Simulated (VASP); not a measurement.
Write the native input for VASP 6.6.1 that does the following.

| Property | Result |
| --- | --- |
| Task | relaxation of the atoms |
| Functional | PBE |
| Potentials or basis | VASP PAW PBE potentials, release 64 (Al) |
| Cutoff | 520 eV |
| k mesh | 5 × 4 × 1 |
| Occupations | gaussian, width 0.1 eV |
| Spin | no spin polarisation |
| Dipole correction | yes |
| Atoms held fixed (from 0) | [0, 1, 2, 3, 4, 5, 6, 7, 8, 9, 10, 11, 12, 13, 14, 15] |
| Further INCAR settings | LREAL = Auto; ALGO = Normal; EDIFF = 1e-07; IBRION = 2; EDIFFG = -0.025; NSW = 36 |
| Atoms held along some axes (from 0) | atom 16 along a and b |

The structure of Al lies in POSCAR:

```
Al
1.0
    5.7135165838      0.0000000000      0.0000000000
    0.0000000000      8.0801326416      0.0000000000
    0.0000000000      0.0000000000     19.7432786844
Al
17
Selective dynamics
Direct
    0.2500000000      0.2500000000      0.2026005946  F F F
    0.2500000000      0.7500000000      0.2026005946  F F F
    0.7500000000      0.2500000000      0.2026005946  F F F
    0.7500000000      0.7500000000      0.2026005946  F F F
    0.0000000000      0.0000000000      0.2749482107  F F F
    0.0000000000      0.5000000000      0.2749482107  F F F
    0.5000000000      0.0000000000      0.2749482107  F F F
    0.5000000000      0.5000000000      0.2749482107  F F F
    0.2500000000      0.2500000000      0.3495466410  F F F
    0.2500000000      0.7500000000      0.3495466410  F F F
    0.7500000000      0.2500000000      0.3495466410  F F F
    0.7500000000      0.7500000000      0.3495466410  F F F
    0.0000000000      0.0000000000      0.4175232906  F F F
    0.0000000000      0.5000000000      0.4175232906  F F F
    0.5000000000      0.0000000000      0.4175232906  F F F
    0.5000000000      0.5000000000      0.4175232906  F F F
    0.0833333333      0.2500000000      0.4956429884  F F T
```

One way to write it, as run:

INCAR

```
SYSTEM = Al
ALGO     = Normal         ! electronic algorithm
DIPOL    = 0.5 0.5 0.322
EDIFF    = 1E-7           ! SCF threshold, eV
EDIFFG   = -0.025         ! ionic threshold
ENCUT    = 520            ! plane-wave cutoff, eV
GGA      = PE             ! functional
IBRION   = 2              ! ionic algorithm
IDIPOL   = 3            
ISIF     = 2              ! what is computed and relaxed
ISMEAR   = 0              ! smearing method
KPAR     = 4            
LASPH    = .True.         ! aspherical terms in the spheres
LCHARG   = .False.        ! write CHGCAR
LDIPOL   = .True.       
LREAL    = Auto         
LWAVE    = .False.        ! write WAVECAR
NELM     = 100            ! most SCF steps
NSW      = 36             ! ionic steps
PREC     = Accurate       ! precision mode
SIGMA    = 0.1            ! smearing width, eV
```

KPOINTS

```
k-points
0
Gamma
  5 4 1
  0 0 0
```

Potentials or basis: VASP PAW PBE potentials, release 64 (Al).

The run is started by

```console
$ cat potpaw_PBE.64/Al/POTCAR > POTCAR
$ mpirun -np 4 vasp_std > vasp.out
```

Results of the run:

| Quantity | Value |
| --- | --- |
| Energy gained by relaxing | 0.0 meV/atom |
| Ionic steps | 3 |
| Band gap on the k mesh | zero (an odd number of electrons rules out a gap without spin polarisation) |

Run time: 5.1 min on 4 MPI ranks on Intel(R) Xeon(R) Platinum 8259CL CPU @ 2.50GHz (Skylake/Cascade Lake) (shared host), peak memory 0.94 GiB a rank.
